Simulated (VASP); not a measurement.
Al2O3, 5 atoms in the cell. The structure is trigonal, space group R3m (No. 160). Conventional cell: a = 3.002 Å, b = 3.002 Å, c = 17.300 Å, α = 90.00°, β = 90.00°, γ = 120.00°. Al (site symmetry 3m) has 6 O at 1.96 to 1.98 Å within 2.6 Å. Al (site symmetry 3m) has 5 O at 1.73 to 1.96 Å within 2.3 Å. Within 2.3 Å of O (site symmetry 3m) lie 3 Al at 1.73 Å. Within 2.5 Å of O (site symmetry 3m) lie 4 Al at 1.92 to 1.98 Å. Within 2.6 Å of O (site symmetry 3m) lie 4 Al at 1.96 Å and 6 O at 2.56 to 2.60 Å. 

- Program: VASP 6.6.1
- Task: single point
- Functional: r2SCAN
- Potentials or basis: VASP PAW PBE potentials, release 64 (Al, O)
- Cutoff: 660 eV
- k mesh: 6 × 6 × 6
- Occupations: gaussian, width 0.01 eV
- Spin: no spin polarisation
- Dipole correction: no
- Further INCAR settings: ALGO = Normal; EDIFF = 1e-06; NBANDS = 20

Potentials or basis: VASP PAW PBE potentials, release 64 (Al, O).

Command:

```sh
$ cat potpaw_PBE.64/Al/POTCAR potpaw_PBE.64/O/POTCAR > POTCAR
$ cp INCAR.step1 INCAR
$ mpirun -np 1 vasp_std > vasp.out
$ cp INCAR.step2 INCAR
$ mpirun -np 1 vasp_std > vasp.out
```

Hardware: 1 thread of Intel Xeon 6975P-C, on a shared host.

Question: How long does it take, and how much memory?

Answer: It took 7.1 min on 1 thread of Intel Xeon 6975P-C, with other jobs on the host, peak memory 0.4 GiB. Counts: k points 32.
